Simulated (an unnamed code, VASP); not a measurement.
# Two plane-wave programs on P

INCAR

```
PREC     = Accurate       # precision mode
ENCUT    = 520            # plane-wave cutoff, eV
EDIFF    = 1E-6           # SCF threshold, eV
ISMEAR   = 0              # smearing method
SIGMA    = 0.05           # smearing width, eV
LREAL    = F              # projectors in reciprocal space
LASPH    = T              # aspherical terms in the spheres
NELM     = 80             # most SCF steps
ALGO     = Normal         # electronic algorithm
ISIF     = 2              # what is computed and relaxed
LWAVE    = F              # write WAVECAR
LCHARG   = F              # write CHGCAR
GGA      = PE             # functional
NBANDS   = 18             # bands
```

KPOINTS

```
regular mesh
0
Gamma
  12 12 8
```

File POSCAR:

```
P
1.0
    1.7925967000     -5.2968825000      0.0000000000
    1.7925967000      5.2968825000      0.0000000000
    0.0000000000      0.0000000000      4.5435492000
P
4
Direct
    0.0951571139      0.9048428861      0.9093166174
    0.5951571139      0.4048428861      0.5906833826
    0.9048428861      0.0951571139      0.0906833826
    0.4048428861      0.5951571139      0.4093166174
```

Input for the unnamed code:

```yaml
crystal:
  lattice:
    - [1.7925967, -5.2968825, 0.0]
    - [1.7925967, 5.2968825, 0.0]
    - [0.0, 0.0, 4.5435492]
  atoms:
    - { symbol: P, position: [0.0951571139, 0.9048428861, 0.9093166174] }
    - { symbol: P, position: [0.5951571139, 0.4048428861, 0.5906833826] }
    - { symbol: P, position: [0.9048428861, 0.0951571139, 0.0906833826] }
    - { symbol: P, position: [0.4048428861, 0.5951571139, 0.4093166174] }
basis:
  ecutwfc: 420
kpoints:
  mp_grid: { grid: [12, 12, 8] }
hamiltonian:
  xc: pbe
scf:
  occupations: { method: gaussian, width: 0.05 }
output:
  forces: true
  stress: true
  eigenvalues: true
```

Alike in both runs: task single point; functional PBE; k mesh 12 × 12 × 8; occupations gaussian, width 0.05 eV; no spin polarisation.

|  | VASP | unnamed code |
| --- | --- | --- |
| version | VASP 6.6.1 | unnamed code |
| potentials or method | VASP PAW PBE potentials, release 64 (P) | scalar-relativistic, plane waves, PAW |
| plane-wave cutoff (eV) | 520 | 420 |
| valence electrons in the cell | 20 | 20 |

The unnamed code gave:

| Item | Value |
| --- | --- |
| gap on the k mesh at the Fermi level (eV) | 0.18 |
| least direct gap on the mesh (eV) | 0.24 |
| pressure (GPa) | -1.6 |
| traceless stress, the component that is largest in VASP (GPa) | -8.40 |
| rms of the force components (eV/Å) | 0.431 |

Q: Which values does VASP return?

A: gap on the k mesh at the Fermi level (eV): 0.21; least direct gap on the mesh (eV): 0.27; pressure (GPa): -1.9; traceless stress, the component that is largest in VASP (GPa): -8.43; rms of the force components (eV/Å): 0.405.

Atom by atom the forces differ by 0.028 eV/Å (rms over components). The functional is the same, so the differences come from potentials, cutoffs and numerics.
